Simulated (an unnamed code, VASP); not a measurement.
# C11O in VASP and in the unnamed code

INCAR

```
SYSTEM = C11O
  PREC = Accurate
  ENCUT = 520
  EDIFF = 1E-6
  ISMEAR = 0
  SIGMA = 0.05
  LREAL = .FALSE.
  LASPH = .TRUE.
  NELM = 80
  ALGO = Normal
  ISIF = 2
  LWAVE = .FALSE.
  LCHARG = .FALSE.
  LDIPOL = .TRUE.
  IDIPOL = 3
  DIPOL = 0.5 0.5 0.319
  GGA = PE
  IVDW = 12
  NBANDS = 37
```

The input KPOINTS:

```
Automatic mesh
0
G
  8 7 1
  0 0 0
```

The input POSCAR:

```
C11O
1.0
    3.6473242347      0.0000000000      0.0000000000
   -1.6658829406      3.9310150970      0.0000000000
    0.0000000000      0.0000000000     23.1809581692
C O
11 1
Direct
    0.5001799340      0.3333933113      0.1725554212
    0.4998200660      0.6666066887      0.1725554212
    0.5001799340      0.8333933113      0.2257231425
    0.4998200660      0.1666066887      0.2257231425
    0.5000212331      0.3353169669      0.2788716798
    0.4999787669      0.6646830331      0.2788716798
    0.5001286273      0.8366480408      0.3322552327
    0.4998713727      0.1633519592      0.3322552327
    0.4997623703      0.3544335274      0.3809574266
    0.5002376297      0.6455664726      0.3809574266
    0.7497623703      0.3544335274      0.5470420194
    0.7497623703      0.3544335274      0.4974323358
```

Input for the unnamed code:

```yaml
crystal:
  lattice:
    - [3.6473242347, 0.0, 0.0]
    - [-1.6658829406, 3.931015097, 0.0]
    - [0.0, 0.0, 23.1809581692]
  atoms:
    - { symbol: C, position: [0.500179934, 0.3333933113, 0.1725554212] }
    - { symbol: C, position: [0.499820066, 0.6666066887, 0.1725554212] }
    - { symbol: C, position: [0.500179934, 0.8333933113, 0.2257231425] }
    - { symbol: C, position: [0.499820066, 0.1666066887, 0.2257231425] }
    - { symbol: C, position: [0.5000212331, 0.3353169669, 0.2788716798] }
    - { symbol: C, position: [0.4999787669, 0.6646830331, 0.2788716798] }
    - { symbol: C, position: [0.5001286273, 0.8366480408, 0.3322552327] }
    - { symbol: C, position: [0.4998713727, 0.1633519592, 0.3322552327] }
    - { symbol: C, position: [0.4997623703, 0.3544335274, 0.3809574266] }
    - { symbol: C, position: [0.5002376297, 0.6455664726, 0.3809574266] }
    - { symbol: O, position: [0.7497623703, 0.3544335274, 0.4974323358] }
    - { symbol: C, position: [0.7497623703, 0.3544335274, 0.5470420194] }
basis:
  ecutwfc: 420
kpoints:
  mp_grid: { grid: [8, 7, 1] }
hamiltonian:
  xc: pbe
  pseudopotentials: { kind: paw, paw: { folder: soft_1 } }
  dispersion: d3bj
scf:
  occupations: { method: gaussian, width: 0.05 }
output:
  forces: true
  eigenvalues: true
efield:
  axis: 3
  dipole_correction: true
  ramp_width: 0.04
```

Alike in both runs: task single point; functional PBE; dispersion D3(BJ); k mesh 8 × 7 × 1; occupations gaussian, width 0.05 eV; no spin polarisation.

```csv
,VASP,unnamed code
version,VASP 6.6.1,unnamed code
potentials or method,"VASP PAW PBE potentials, release 64 (C, O)","scalar-relativistic, plane waves, PAW"
plane-wave cutoff (eV),520,420
valence electrons in the cell,50,50
```

|  | VASP | unnamed code | unnamed code less VASP |
| --- | --- | --- | --- |
| gap on the k mesh at the Fermi level (eV) | none | none | - |
| rms of the force components (eV/Å) | 1.636 | 1.675 | +0.0386 |

A gap of «none» marks a metal or a gap that the smearing closes.

Noted on VASP's run: the standard files for N, O and F lose accuracy on very short bonds.

How long it took:

|  | VASP | unnamed code |
| --- | --- | --- |
| wall time | not given | 36 s |
| run on | 1 core | 1 thread |
| processor | Intel Xeon 6975P-C (Granite Rapids) | Arm Neoverse V2 |
| launch command | `mpirun -np 1 vasp_std > vasp.out` | `dft run input.yaml --threads 1 --pin off --max-ram 3072MiB --backend cpu --events-out ev --progress --plain --runs-dir out` |

Each run was timed once on a shared host, so it is rough. A time includes anything else that the run computed. The unnamed code was a development build.
